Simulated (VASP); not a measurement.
A run of VASP 6.6.1:

POSCAR

```
KCl
1.0
    4.3400788661      0.0000000000      0.0000000000
   -2.1700394331      3.7586185525      0.0000000000
    0.0000000000      0.0000000000      7.6359739997
K Cl
2 2
Direct
    0.0000000000      0.0000000000      0.0000000000
    0.0000000000      0.0000000000      0.5000000000
    0.3333333333      0.6666666667      0.2500000000
    0.6666666667      0.3333333333      0.7500000000
```

Contents of INCAR.step1:

```
SYSTEM = KCl
PREC = Accurate
ENCUT = 550
ISMEAR = 0
SIGMA = 0.01
LREAL = .FALSE.
LASPH = .TRUE.
NELM = 120
NBANDS = 24
GGA = PE
ALGO = Normal
EDIFF = 1E-5
LWAVE = .TRUE.
LCHARG = .FALSE.
GGA_COMPAT = .FALSE.
```

INCAR.step2

```
SYSTEM = KCl
PREC = Accurate
ENCUT = 550
EDIFF = 1E-6
ISMEAR = 0
SIGMA = 0.01
LREAL = .FALSE.
LASPH = .TRUE.
NELM = 120
ALGO = Normal
ISIF = 2
LWAVE = .FALSE.
LCHARG = .FALSE.
METAGGA = R2SCAN
LMIXTAU = .TRUE.
NBANDS = 24
ISTART = 1
GGA_COMPAT = .FALSE.
```

File KPOINTS:

```
Automatic mesh
0
G
  6 6 2
  0 0 0
```

Potentials or basis: VASP PAW PBE potentials, release 64 (K_sv, Cl).

Launch:

```console
$ cat potpaw_PBE.64/K_sv/POTCAR potpaw_PBE.64/Cl/POTCAR > POTCAR
$ cp INCAR.step1 INCAR
$ mpirun -np 1 vasp_std > vasp.out
$ cp INCAR.step2 INCAR
$ mpirun -np 1 vasp_std > vasp.out
```

Hardware: 1 thread of AMD EPYC 7R43 64-Core Processor (Zen 3) (shared host).

Problem. Estimate the wall time of this run.

Solution. Run time: 5.7 min on 1 thread of AMD EPYC 7R43 64-Core Processor (Zen 3), on a shared host, peak memory 0.26 GiB. Counts: k points 14.
